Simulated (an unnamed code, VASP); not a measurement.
**Os: VASP beside the unnamed code**

The input INCAR:

```
  PREC = Accurate
  ENCUT = 520
  EDIFF = 1E-6
  ISMEAR = -1
  SIGMA = 0.05
  LREAL = False
  LASPH = True
  NELM = 150
  ALGO = Fast
  ISIF = 2
  LWAVE = False
  LCHARG = False
  LNONCOLLINEAR = True
  MAGMOM = 0 0 0 0 0 0
  LORBIT = 11
  LSORBIT = True
  GGA_COMPAT = False
  LORBMOM = True
  LMAXMIX = 4
  GGA = PS
  NBANDS = 28
```

The input KPOINTS:

```
Automatic mesh
0
Gamma
  11 11 6
```

The input POSCAR:

```
Os
1.0
    2.7341000000      0.0000000000      0.0000000000
   -1.3670500000      2.3678000565      0.0000000000
    0.0000000000      0.0000000000      4.3197000000
Os
2
Direct
    0.6666666667      0.3333333333      0.7500000000
    0.3333333333      0.6666666667      0.2500000000
```

input.yaml

```yaml
crystal:
  lattice:
    - [2.7341, 0.0, 0.0]
    - [-1.36705, 2.3678000565, 0.0]
    - [0.0, 0.0, 4.3197]
  atoms:
    - { symbol: Os, position: [0.6666666667, 0.3333333333, 0.75] }
    - { symbol: Os, position: [0.3333333333, 0.6666666667, 0.25] }
hamiltonian:
  xc: pbesol
  pseudopotentials: { kind: paw_fr }
magnetization:
  noncollinear: true
  spin_orbit: true
kpoints:
  mp_grid: { grid: [11, 11, 6] }
  band_path:
    path:
      - [[0.0, 0.0, 0.0], [0.5, 0.0, 0.0], [0.3333333333, 0.3333333333, 0.0], [0.0, 0.0, 0.0], [0.0, 0.0, 0.5], [0.5, 0.0, 0.5], [0.3333333333, 0.3333333333, 0.5], [0.0, 0.0, 0.5]]
      - [[0.5, 0.0, 0.5], [0.5, 0.0, 0.0]]
      - [[0.3333333333, 0.3333333333, 0.0], [0.3333333333, 0.3333333333, 0.5]]
    npoints: 14
scf:
  occupations: { method: fermi_dirac, width: 0.05 }
  n_extra_bands: 6
output:
  forces: true
  stress: true
  eigenvalues: true
  fatbands: false
```

Alike in both runs: functional PBEsol; k mesh 11 × 11 × 6; occupations fermi-dirac, width 0.05 eV; non-collinear spin, spin-orbit coupling.

```csv
,VASP,unnamed code
version,VASP 6.6.1,unnamed code
potentials or method,"VASP PAW PBE potentials, release 64 (Os)",unnamed-code PAW
plane-wave cutoff (eV),520,420
valence electrons in the cell,16,32
task,single point,band structure
```

```csv
,VASP,unnamed code,unnamed code less VASP
pressure (GPa),-2.0,-2.4,-0.42
"traceless stress, the component that is largest in VASP (GPa)",-0.30,-0.31,-0.008
```

VASP's potentials were made for PBE, not for PBEsol. VASP's potentials hold 16 valence electrons a cell and the unnamed code's 32, so a difference there can come from the potentials and not from the codes.

Time and hardware:

- unnamed code: 10 s of wall time on 2 threads of an AMD EPYC 7R13 (Zen 3), started by `dft run input.yaml --threads 2 --pin off --max-ram 5632MiB --backend cpu --events-out ev --progress --plain --runs-dir out`.

Each run was timed once on a host shared with other jobs, which can slow it. A run may also have computed things that aren't shown. The unnamed code was a development build.
